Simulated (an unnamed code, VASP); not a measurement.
**MgS: VASP beside the unnamed code**

```xyz
2
Lattice="0.0000 2.6044 2.6044 2.6044 0.0000 2.6044 2.6044 2.6044 0.0000" Properties=species:S:1:pos:R:3 pbc="T T T"
Mg    0.0000    0.0000    0.0000
S     2.6044    2.6044    2.6044
```

Alike in both runs: task relaxation of cell and atoms; functional LDA; k mesh 6 × 6 × 6; occupations gaussian, width 0.02 eV; no spin polarisation.

```csv
,VASP,unnamed code
version,VASP 6.6.1,unnamed code
potentials or method,"VASP PAW LDA potentials, release 64 (Mg_sv, S)","scalar-relativistic, plane waves, PAW"
plane-wave cutoff (eV),840,420
valence electrons in the cell,16,16
```

The unnamed code gave:

```
gap on the k mesh at the Fermi level, each at its own relaxed structure (eV)  : 2.65
relaxed volume (Å³/atom)                                                      : 16.88
relaxed length of the cell vector where the two differ most in proportion (Å) : 3.628
```

Problem. What did VASP give for the same quantities?

Solution. gap on the k mesh at the Fermi level, each at its own relaxed structure (eV): 2.66; relaxed volume (Å³/atom): 16.88; relaxed length of the cell vector where the two differ most in proportion (Å): 3.628.

The unnamed code warns that its potentials were made for another functional, while VASP's fit it. LDA's correlation is that of Perdew and Zunger in VASP and of Perdew and Wang (1992) in the unnamed code.

Cost of the runs:

|  | VASP | unnamed code |
| --- | --- | --- |
| wall time | not given | 1.3 s |
| run on | 1 core | 4 threads |
| processor | AMD EPYC 7R13 (Zen 3) | Arm Neoverse V1 |
| launch command | `mpirun -np 1 vasp_std > vasp.out` | `dft run input.yaml --threads 4 --pin off --max-ram 10240MiB --backend cpu --events-out ev --progress --plain --runs-dir out` |

Each run was timed once on a host shared with other jobs, which can slow it. The unnamed code's time covers its whole relaxation, of 5 steps. The unnamed code was a development build.
